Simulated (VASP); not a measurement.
Set up this calculation in VASP 6.6.1, as the native input.

```
Task                   : single point
Functional             : PBE
Potentials or basis    : VASP PAW PBE potentials, release 64 (Zr_sv, Hf_pv, B)
Cutoff                 : 500 eV
k mesh                 : 4 × 4 × 4
Occupations            : gaussian, width 0.2 eV
Spin                   : no spin polarisation
Dipole correction      : no
Further INCAR settings : ALGO = Normal; EDIFF = 1e-06; NBANDS = 52
```

The structure of Hf2Zr5B lies in POSCAR:

```
Hf2Zr5B
1.0
    0.0000000000      4.9795084750      4.9795084750
    4.9795084750      0.0000000000      4.9795084750
    4.9795084750      4.9795084750      0.0000000000
Zr Hf B
5 2 1
Direct
    0.1169853098      0.1169853098      0.1169853098
    0.1169853098      0.1169853098      0.6490440707
    0.1169853098      0.6490440707      0.1169853098
    0.6490440707      0.1169853098      0.1169853098
    0.7500000000      0.7500000000      0.7500000000
    0.2500000000      0.2500000000      0.2500000000
    0.5000000000      0.5000000000      0.5000000000
    0.0000000000      0.0000000000      0.0000000000
```

The cell was generated, and may not be a known phase.

One way to write it, as run:

INCAR

```
SYSTEM = Hf2Zr5B
ALGO = Normal
EDIFF = 1E-6
ENCUT = 500
GGA = PE
GGA_COMPAT = .FALSE.
ISIF = 2
ISMEAR = 0
LASPH = .TRUE.
LCHARG = .TRUE.
LELF = .TRUE.
LREAL = .FALSE.
LVHAR = .TRUE.
LWAVE = .FALSE.
NBANDS = 52
NELM = 120
PREC = Accurate
SIGMA = 0.2
```

KPOINTS

```
k-points
0
G
  4 4 4
  0 0 0
```

Potentials or basis: VASP PAW PBE potentials, release 64 (Zr_sv, Hf_pv, B).

Run with:

```console
$ cat potpaw_PBE.64/Zr_sv/POTCAR potpaw_PBE.64/Hf_pv/POTCAR potpaw_PBE.64/B/POTCAR > POTCAR
$ mpirun -np 1 vasp_std > vasp.out
```

It gave:

```json
{
  "Pressure": "0.8 GPa",
  "Largest force": "0.101 eV/Å",
  "Band gap on the k mesh": "zero (an odd number of electrons rules out a gap without spin polarisation)"
}
```

Caveat: spin-orbit coupling is left out, which moves the levels of the heavy elements.

Wall time 5.2 min on 1 thread of Intel Xeon 8481C, on a shared host, peak memory 0.45 GiB.
